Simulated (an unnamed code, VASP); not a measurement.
**ZnB2S2: VASP beside the unnamed code**

```
CELL_PARAMETERS angstrom
3.61773 0.00000 0.00000
-1.80886 3.13304 0.00000
0.00000 0.00000 31.78663
ATOMIC_POSITIONS crystal
Zn 0.00000 0.00000 0.24735
B 0.33333 0.66667 0.22491
B 0.66667 0.33333 0.22491
S 0.33333 0.66667 0.35727
S 0.66667 0.33333 0.35727
```

Alike in both runs: functional PBE; k mesh 12 × 12 × 1; occupations gaussian, width 0.1 eV; no spin polarisation.

The unnamed code relaxed the structure, and its values are those at the end. VASP's run is a single point on that final structure, the one shown.

|  | VASP | unnamed code |
| --- | --- | --- |
| version | VASP 6.6.1 | unnamed code |
| potentials or method | VASP PAW PBE potentials, release 64 (Zn, B, S) | scalar-relativistic, plane waves, PAW |
| plane-wave cutoff (eV) | 520 | 420 |
| valence electrons in the cell | 30 | 30 |

```csv
,VASP,unnamed code,unnamed code less VASP
gap on the k mesh at the Fermi level (eV),none,none,-
rms of the force components (eV/Å),0.007,0.000,-0.0065
```

A gap of «none» marks a metal or a gap that the smearing closes. With one functional, cell and mesh, what is left measures potentials, basis and numerics. The unnamed code's warnings: slab cell height set.

Run times:

- unnamed code: 118 s of wall time on 1 thread of an Arm Neoverse V1, started by `dft run input.yaml --threads 1 --pin off --max-ram 2048MiB --backend cpu --events-out ev --progress --plain --runs-dir out`.

Each run was timed once on a host shared with other jobs, which can slow it. The unnamed code's time covers its whole relaxation, of 6 steps. The unnamed code was a development build.
